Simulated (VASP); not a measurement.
Runs of VASP 6.6.1 on Mn. The structure is that of space group Im-3m (No. 229), or close to it. The cells are those of the table. This isn't the form of Mn at room conditions, which is a 58-atom cubic cell.

| cell | gap on the mesh (eV) | pressure (GPa) | moment (μB) |
| --- | --- | --- | --- |
| a = 3.017 Å, 2 atoms | none | 8.2 | 0.00 |
| a = 3.143 Å, 2 atoms | none | -2.8 | 0.00 |
| a = 3.183 Å, 2 atoms | none | -5.3 | 0.00 |
| a = 2.973 Å, 2 atoms | none | (a) | 0.00 |
| a = 3.061 Å, 2 atoms | none | 3.7 | 0.00 |
| a = 3.103 Å, 2 atoms | none | (b) | 0.00 |

Alike in all rows: task single point; level r2SCAN; potentials or basis VASP PAW PBE potentials, release 64 (Mn_pv); spin collinear, antiferromagnetic start; k mesh 11 × 11 × 11; cutoff (eV) 520; smearing fermi-dirac 0.05 eV.

Task: Fill in the values left out.

Result: (a) 13.6; (b) 0.2.

Caveats: the antiferromagnetic order is the one typed at the start, and another may lie lower; the PAW data sets were made with another functional, which shifts forces and pressure a little; the cell stands under pressure (at least some runs); the cell stands under tension (at least some runs).

A gap of «none» marks levels without a gap at the run's occupations.

Run times: 6 timed runs behind this (r2SCAN single point; inputs of 2 atoms) needed 64 to 78 s of wall time each (median 76 s), on one MPI rank of Intel Xeon 6975P-C (Granite Rapids). Launch command: `mpirun -np 1 vasp_std > vasp.out`. The hosts were shared with other jobs.
